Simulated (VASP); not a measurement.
# La (P6_3/mmc) in VASP: a series of runs

La is run at these levels: PBE; tasks: single point.

Program: VASP 6.6.1. These are calculated values, not measurements. Logs are shortened: lines on timing, memory, paths and dates and some standing lists are left out, and cuts for length are marked.

## (1) The cell of the first run

It takes space group P6_3/mmc (No. 194, hexagonal). The conventional cell has a = 3.847 Å, b = 3.847 Å, c = 6.228 Å, α = 90.00°, β = 90.00°, γ = 120.00°. La (site symmetry -6m2) has 12 La at 3.82 to 3.85 Å within 5.0 Å.

## (2) Single point, PBE

INCAR

```
SYSTEM = La
PREC = Accurate ; ENCUT = 500
EDIFF = 1E-6 ; ISMEAR = 1
SIGMA = 0.2 ; LREAL = .FALSE.
LASPH = .TRUE. ; NELM = 200
ALGO = Normal ; ISIF = 2
LWAVE = .FALSE. ; LCHARG = .FALSE.
GGA = PE ; NBANDS = 18
GGA_COMPAT = .FALSE. ; LMAXMIX = 6
```

KPOINTS

```
Automatic mesh
0
G
  10 10 6
  0 0 0
```

POSCAR

```
La
1.0
    3.8474458800      0.0000000000      0.0000000000
   -1.9237229400      3.3319858675      0.0000000000
    0.0000000000      0.0000000000      6.2277323978
La
2
Direct
    0.3333333333      0.6666666667      0.2500000000
    0.6666666667      0.3333333333      0.7500000000
```

Potentials or basis: VASP PAW PBE potentials, release 64 (La).

Command:

```sh
cat potpaw_PBE.64/La/POTCAR > POTCAR
mpirun -np 1 vasp_std > vasp.out
```

OUTCAR:

```text
SYSTEM = La
   PREC = Accurate
   ENCUT = 500
   EDIFF = 1E-6
   ISMEAR = 1
   LREAL = .FALSE.
   LASPH = .TRUE.
   NELM = 200
   ISIF = 2
   GGA = PE

 ion  position               nearest neighbor table
   1  0.333  0.667  0.250-
   2  0.667  0.333  0.750-

  LATTYP: Found a hexagonal cell.
 ALAT       =     3.8474458800
 C/A-ratio  =     1.6186666667

  Lattice vectors:

 A1 = (   3.8474458800,   0.0000000000,   0.0000000000)
 A2 = (  -1.9237229400,   3.3319858675,   0.0000000000)
 A3 = (   0.0000000000,   0.0000000000,   6.2277323978)

Analysis of symmetry for initial positions (statically):
=====================================================================
 Subroutine PRICEL returns:
 Original cell was already a primitive cell.

 Routine SETGRP: Setting up the symmetry group for a
 hexagonal supercell.

 Subroutine GETGRP returns: Found 24 space group operations
 (whereof 12 operations were pure point group operations)
 out of a pool of 24 trial point group operations.

The static configuration has the point symmetry D_3d.
 The point group associated with its full space group is D_6h.

Analysis of symmetry for dynamics (positions and initial velocities):
=====================================================================
 Subroutine PRICEL returns:
 Original cell was already a primitive cell.

 Routine SETGRP: Setting up the symmetry group for a
 hexagonal supercell.

 Subroutine GETGRP returns: Found 24 space group operations
 (whereof 12 operations were pure point group operations)
 out of a pool of 24 trial point group operations.

The dynamic configuration has the point symmetry D_3d.
 The point group associated with its full space group is D_6h.

 Subroutine INISYM returns: Found 24 space group operations
 (whereof 12 operations are pure point group operations),
 and found     1 'primitive' translations

----------------------------------------------------------------------------------------

                                     Primitive cell

  volume of cell :      79.8373

  direct lattice vectors                    reciprocal lattice vectors
     3.847445880  0.000000000  0.000000000     0.259912688  0.150060660  0.000000000
    -1.923722940  3.331985867  0.000000000     0.000000000  0.300121321  0.000000000
     0.000000000  0.000000000  6.227732398     0.000000000  0.000000000  0.160572089

  length of vectors
     3.847445880  3.847445876  6.227732398     0.300121321  0.300121321  0.160572089

  position of ions in fractional coordinates (direct lattice)
     0.333333333  0.666666667  0.250000000
     0.666666667  0.333333333  0.750000000

  ion indices of the primitive-cell ions
   primitive index   ion index
                 1           1
                 2           2

----------------------------------------------------------------------------------------

 KPOINTS: Automatic mesh

Automatic generation of k-mesh.
 Grid dimensions read from file:
 generate k-points for:   10   10    6

 Generating k-lattice:

  Cartesian coordinates                     Fractional coordinates (reciprocal lattice)
     0.025991269  0.015006066  0.000000000     0.100000000  0.000000000  0.000000000
     0.000000000  0.030012132  0.000000000     0.000000000  0.100000000  0.000000000
     0.000000000  0.000000000  0.026762015     0.000000000  0.000000000  0.166666667

  Length of vectors
     0.030012132  0.030012132  0.026762015

  Shift w.r.t. Gamma in fractional coordinates (k-lattice)
     0.000000000  0.000000000  0.000000000

 Subroutine IBZKPT returns following result:
 ===========================================

 Found     56 irreducible k-points:

 Following reciprocal coordinates:
            Coordinates               Weight
  0.000000  0.000000  0.000000      1.000000
  0.100000  0.000000  0.000000      6.000000
  0.200000  0.000000  0.000000      6.000000
  0.300000 -0.000000  0.000000      6.000000
  0.400000 -0.000000  0.000000      6.000000
  0.500000  0.000000  0.000000      3.000000
[... 16 lines left out ...]
  0.300000  0.100000  0.166667     24.000000
  0.400000  0.100000  0.166667     24.000000
 [... further k-points ...]
   k-points           NKPTS =     56   k-points in BZ     NKDIM =     56   number of bands    NBANDS=     18
   number of dos      NEDOS =    301   number of ions     NIONS =      2
   total plane-waves  NPLWV =  37632
   dimension x,y,z NGX =    28 NGY =   28 NGZ =   48
   dimension x,y,z NGXF=    56 NGYF=   56 NGZF=   96
   ions per type =               2
   NGX,Y,Z   is equivalent  to a cutoff of  12.10, 12.10, 12.81 a.u.
   NGXF,Y,Z  is equivalent  to a cutoff of  24.20, 24.20, 25.63 a.u.
 SYSTEM =  La
   PREC   = accura    normal or accurate (medium, high low for compatibility)
   ISTART =      0    job   : 0-new  1-cont  2-samecut
   ICHARG =      2    charge: 1-file 2-atom 10-const
   ISPIN  =      1    spin polarized calculation?
   LNONCOLLINEAR =      F non collinear calculations
   LSORBIT =      F    spin-orbit coupling
   LASPH  =      T    aspherical Exc in radial PAW
   ENCUT  =  500.0 eV  36.75 Ry    6.06 a.u.   7.01  7.01 11.35*2*pi/ulx,y,z
   NELM   =    200;   NELMIN=  2; NELMDL= -5     # of ELM steps
   EDIFF  = 0.1E-05   stopping-criterion for ELM
   LREAL  =      F    real-space projection
   EDIFFG = 0.1E-04   stopping-criterion for IOM
   NSW    =      0    number of steps for IOM
   IBRION =     -1    ionic relax: 0-MD 1-quasi-New 2-CG
   NFREE  =      0    steps in history (QN), initial steepest desc. (CG)
   ISIF   =      2    stress and relaxation
   ISYM   =      2    0-nonsym 1-usesym 2-fastsym
   POTIM  = 0.5000    time-step for ionic-motion
   TEBEG  =    0.0;   TEEND  =   0.0 temperature during run
   PSTRESS=    0.0 pullay stress
   NELECT =      22.0000    total number of electrons
   NUPDOWN=      -1.0000    fix difference up-down
   EMIN   =  10.00;   EMAX   =-10.00  energy-range for DOS
   EFERMI =   0.00;   METHOD = LEGACY
   ISMEAR =     1;   SIGMA  =   0.20  broadening in eV -4-tet -1-fermi 0-gaus
   EFERMI_NEDOS =   21; number of points for ismear=-14 and -15
   IALGO  =     38    algorithm
   IMIX   =      4    mixing-type and parameters
     AMIX     =   0.40;   BMIX     =  1.00
     AMIX_MAG =   1.60;   BMIX_MAG =  1.00
  volume/ion in A,a.u.               =      39.92       269.38
  Fermi-wavevector in a.u.,A,eV,Ry     =   1.065321  2.013165 15.441374  1.134909
  Thomas-Fermi vector in A             =   2.200869
   LORBIT       =      0    0 simple, 1 ext, 2 COOP (PROOUT), +10 PAW based schemes
   GGA     = PE    functional components
   LHFCALC =     F    Hartree Fock is set to
   AEXX    =    0.0000 exact exchange contribution
   IVDW    =     0    specifies the selected vdW correction
   LEPSILON=     F    determine dielectric tensor
   LRPA    =     F    only Hartree local field effects (RPA)
 non-spin polarized calculation
 Methfessel and Paxton  Order N= 1 SIGMA  =   0.20
  energy-cutoff  :      500.00
  volume of cell :       79.84
 maximum number of plane-waves:      2056
 NGX is ok and might be reduce to    28

 number of electron      22.0000004 magnetization

 Free energy of the ion-electron system (eV)
  ---------------------------------------------------
  ext. energy  EPLUGINS =         0.00000000
  ---------------------------------------------------
  free energy    TOTEN  =        -9.69220052 eV

  energy without entropy =       -9.68753086  energy(sigma->0) =       -9.69064397

 E-fermi :   7.1920     XC(G=0):  -9.2728

 val. band max:        7.1846260718   @ k =   0.4000  -0.0000   0.3333
 cond. band min:       7.2005471510   @ k =   0.2000   0.1000   0.0000
 fundamental gap:      0.0159210792
 Fermi energy:         7.1919803483

 k-point     1 :       0.0000    0.0000    0.0000
  band No.  band energies     occupation
      1     -25.7832      2.00000
      2     -25.6323      2.00000
      3     -10.0176      2.00000
      4      -9.0622      2.00000
      5      -9.0622      2.00000
      6      -8.9121      2.00000
[... 10 lines left out ...]
     17       8.7505     -0.00000
     18       8.7584     -0.00000

 k-point     2 :       0.1000    0.0000    0.0000
  band No.  band energies     occupation
      1     -25.7712      2.00000
      2     -25.6267      2.00000
      3      -9.9834      2.00000
      4      -9.1475      2.00000
      5      -9.0889      2.00000
      6      -8.9999      2.00000
[... 10 lines left out ...]
     17       8.7738     -0.00000
     18       8.8035     -0.00000

 k-point     3 :       0.2000    0.0000    0.0000
  band No.  band energies     occupation
      1     -25.7388      2.00000
      2     -25.6127      2.00000
      3      -9.8873      2.00000
      4      -9.3672      2.00000
      5      -9.2178      2.00000
      6      -9.1550      2.00000
[... 10 lines left out ...]
     17       8.8313     -0.00000
     18       8.8390     -0.00000

 k-point     4 :       0.3000   -0.0000    0.0000
  band No.  band energies     occupation
      1     -25.6959      2.00000
      2     -25.5978      2.00000
      3      -9.7480      2.00000
      4      -9.6311      2.00000
      5      -9.4673      2.00000
      6      -9.2316      2.00000
[... 375 lines left out ...]
      4      -9.4753      2.00000
      5      -9.4143      2.00000
      6      -9.1969      2.00000
[... 10 lines left out ...]
     17       8.8484     -0.00000
     18       8.8754     -0.00000

 k-point    23 :       0.3000    0.1000    0.1667
  band No.  band energies     occupation
      1     -25.6644      2.00000
      2     -25.5969      2.00000
      3      -9.8062      2.00000
      4      -9.6531      2.00000
      5      -9.5055      2.00000
      6      -9.2854      2.00000
[... 10 lines left out ...]
     17       8.8466     -0.00000
     18       8.9225     -0.00000

 k-point    24 :       0.4000    0.1000    0.1667
  band No.  band energies     occupation
      1     -25.6358      2.00000
      2     -25.5926      2.00000
      3      -9.9088      2.00000
      4      -9.7460      2.00000
      5      -9.4617      2.00000
      6      -9.3238      2.00000
[... 10 lines left out ...]
     17       8.8610     -0.00000
     18       8.8904     -0.00000

 [... further k-points ...]

------------------------ aborting loop because EDIFF is reached ----------------------------------------

  FORCE on cell =-STRESS in cart. coord.  units (eV):
  Direction    XX          YY          ZZ          XY          YZ          ZX
  --------------------------------------------------------------------------------------
  -------------------------------------------------------------------------------------
  Total       -0.6885402     -0.6885402     -0.8022171      0.0000000     -0.0000000      0.0000000
  in kB      -13.8176535    -13.8176535    -16.0989251      0.0000000     -0.0000000      0.0000000
  external PRESSURE =     -14.5780774 kB  Pullay stress =       0.0000000 kB

 VOLUME and BASIS-vectors are now :
 -----------------------------------------------------------------------------
  energy-cutoff  :      500.00
  volume of cell :       79.84
      direct lattice vectors                 reciprocal lattice vectors
     3.847445880  0.000000000  0.000000000     0.259912688  0.150060660  0.000000000
    -1.923722940  3.331985867  0.000000000     0.000000000  0.300121321  0.000000000
     0.000000000  0.000000000  6.227732398     0.000000000  0.000000000  0.160572089

 POSITION                                       TOTAL-FORCE (eV/Angst)
 -----------------------------------------------------------------------------------
     -0.00000      2.22132      1.55693        -0.000000     -0.000000      0.000000
      1.92372      1.11066      4.67080         0.000000      0.000000      0.000000
 -----------------------------------------------------------------------------------
    total drift:                                0.000000     -0.000000      0.000000

  FREE ENERGIE OF THE ION-ELECTRON SYSTEM (eV)
  ---------------------------------------------------
  free  energy   TOTEN  =        -9.6922005214 eV

  energy  without entropy=       -9.6875308636  energy(sigma->0) =       -9.69064397
```

Run time: 74 s. Hardware: 1 thread of Intel Xeon (Emerald Rapids), shared host; peak memory 0.24 GiB.

What came out:

- Free energy: -9.6922 eV
- Pressure: -1.5 GPa
- Band gap on the k mesh: zero (bands 11 and 12 overlap by 1.38 eV)

Stress tensor (GPa, compression positive):
```
-1.38  0.00  0.00
 0.00 -1.38  0.00
 0.00  0.00 -1.61
```

Caveat: spin-orbit coupling is left out, which moves the levels of the heavy elements.

## (3) Single point, PBE

This run uses another cell than the first one, of 32.53 Å³/atom.

INCAR

```
ALGO     = Normal         # electronic algorithm
EDIFF    = 1E-6           # SCF threshold, eV
ENCUT    = 500            # plane-wave cutoff, eV
GGA      = PE             # functional
GGA_COMPAT= F            
ISIF     = 2              # what is computed and relaxed
ISMEAR   = 1              # smearing method
LASPH    = T              # aspherical terms in the spheres
LCHARG   = F              # write CHGCAR
LMAXMIX  = 6              # l up to which the mixer works
LREAL    = F              # projectors in reciprocal space
LWAVE    = F              # write WAVECAR
NBANDS   = 18             # bands
NELM     = 200            # most SCF steps
PREC     = Accurate       # precision mode
SIGMA    = 0.2            # smearing width, eV
```

KPOINTS

```
k-points
0
Gamma
  10 10 6
```

POSCAR

```
La
1.0
    3.5935648928      0.0000000000      0.0000000000
   -1.7967824464      3.1121184833      0.0000000000
    0.0000000000      0.0000000000      5.8167837065
La
2
Direct
    0.3333333333      0.6666666667      0.2500000000
    0.6666666667      0.3333333333      0.7500000000
```

Potentials or basis: VASP PAW PBE potentials, release 64 (La).

Command:

```sh
cat potpaw_PBE.64/La/POTCAR > POTCAR
mpirun -np 1 vasp_std > vasp.out
```

It took 87 s on 1 thread of Intel Xeon 8481C, shared host; peak memory 0.22 GiB.

Results (log left out):

| Quantity | Value |
| --- | --- |
| Free energy | -9.5854 eV |
| Pressure | 4.4 GPa |
| Band gap on the k mesh | zero (bands 11 and 12 overlap by 1.70 eV) |

Stress tensor (GPa, compression positive):
```
4.21 0.00 0.00
0.00 4.21 0.00
0.00 0.00 4.82
```

Levels at points of the mesh, in eV from the Fermi level:
```
           k point  band 8  band 9  band 10  band 11  band 12  band 13  band 14  band 15
(0.00, 0.00, 0.00)  -15.38   -3.01    -1.90     1.12     1.39     1.39     1.70     1.82
(0.50, 0.00, 0.00)  -15.66   -1.95    -1.37    -1.16     1.27     1.57     1.59     1.63
(0.00, 0.00, 0.50)  -15.55   -1.67    -1.67     0.73     0.73     1.44     1.44     1.44
(0.50, 0.00, 0.50)  -15.91   -1.88    -1.88    -0.58    -0.58     1.83     1.83     2.00
```

Caveat: the cell stands under pressure; spin-orbit coupling is left out, which moves the levels of the heavy elements.

The gap in the log of VASP goes by the Fermi energy; the results here count the filled bands.